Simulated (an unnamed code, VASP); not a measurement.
**Two plane-wave programs on Cd**

```xyz
2
Lattice="1.8794 3.2425 0.0110 -1.8975 3.2529 0.0099 0.0018 0.0197 6.1136" Properties=species:S:1:pos:R:3 pbc="T T T"
Cd    0.4842    1.6645    1.1092
Cd   -0.1962    4.3968    5.1490
```

Alike in both runs: task single point; functional r2SCAN; k mesh 6 × 6 × 3; occupations fermi-dirac, width 0.0798 eV; no spin polarisation.

```csv
,VASP,unnamed code
version,VASP 6.6.1,unnamed code
potentials or method,"VASP PAW PBE potentials, release 64 (Cd), cutoff 520 eV",PAW plane waves
valence electrons in the cell,24,40
```

VASP gave:

```
gap on the k mesh at the Fermi level (eV)                     : none
pressure (GPa)                                                : 1.5
traceless stress, the component that is largest in VASP (GPa) : -6.07
rms of the force components (eV/Å)                            : 1.422
```

Question: Which values does the unnamed code return?

Answer: gap on the k mesh at the Fermi level (eV): none; pressure (GPa): 1.3; traceless stress, the component that is largest in VASP (GPa): -5.79; rms of the force components (eV/Å): 1.347.

VASP's potentials were made for PBE, not for r2SCAN. Atom by atom the forces differ by 0.075 eV/Å (rms over components). A gap of «none» marks a metal or a gap that the smearing closes. With one functional, cell and mesh, what is left measures potentials, basis and numerics. VASP's potentials hold 24 valence electrons a cell and the unnamed code's 40, so a difference there can come from the potentials and not from the codes.
